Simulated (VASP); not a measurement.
Input of a VASP 6.6.1 run:

Contents of INCAR:

```
SYSTEM = Ti2C
ALGO = Normal ; EDIFF = 1E-6
ENCUT = 520 ; GGA = PS
ISIF = 2 ; ISMEAR = 0
LASPH = .TRUE. ; LCHARG = .FALSE.
LREAL = .FALSE. ; LWAVE = .FALSE.
NBANDS = 21 ; NELM = 60
PREC = Accurate ; SIGMA = 0.1
```

File KPOINTS:

```
k-points
0
G
  18 18 18
  0 0 0
```

The input POSCAR:

```
Ti2C
1.0
    1.5000293030      0.8660423219      4.6455289639
   -1.5000293030      0.8660423219      4.6455289639
    0.0000000000     -1.7320846437      4.6455289640
Ti C
2 1
Direct
    0.2481479498      0.2481479498      0.2481479498
    0.7518520502      0.7518520502      0.7518520502
    0.5000000000      0.5000000000      0.5000000000
```

Potentials or basis: VASP PAW PBE potentials, release 64 (Ti_sv, C).

Run with:

```sh
$ cat potpaw_PBE.64/Ti_sv/POTCAR potpaw_PBE.64/C/POTCAR > POTCAR
$ mpirun -np 1 vasp_std > vasp.out
```

Problem. Predict the pressure.

Solution. 10.3 GPa.

Problem. Estimate the band gap on the k mesh.

Solution. Zero (bands 14 and 15 overlap by 1.10 eV).

Problem. Estimate the largest force.

Solution. 0.025 eV/Å.

Stress tensor (GPa, compression positive):
```
10.30  0.00  0.00
 0.00 10.30  0.00
 0.00  0.00 10.15
```

Caveat: the cell stands under pressure; the PAW data sets were made with another functional, which shifts forces and pressure a little.

Timing: the PBEsol single point behind this (3 atoms in its input) took 22 min of wall time on one MPI rank of Intel Xeon 8259CL. The host was shared with other jobs.
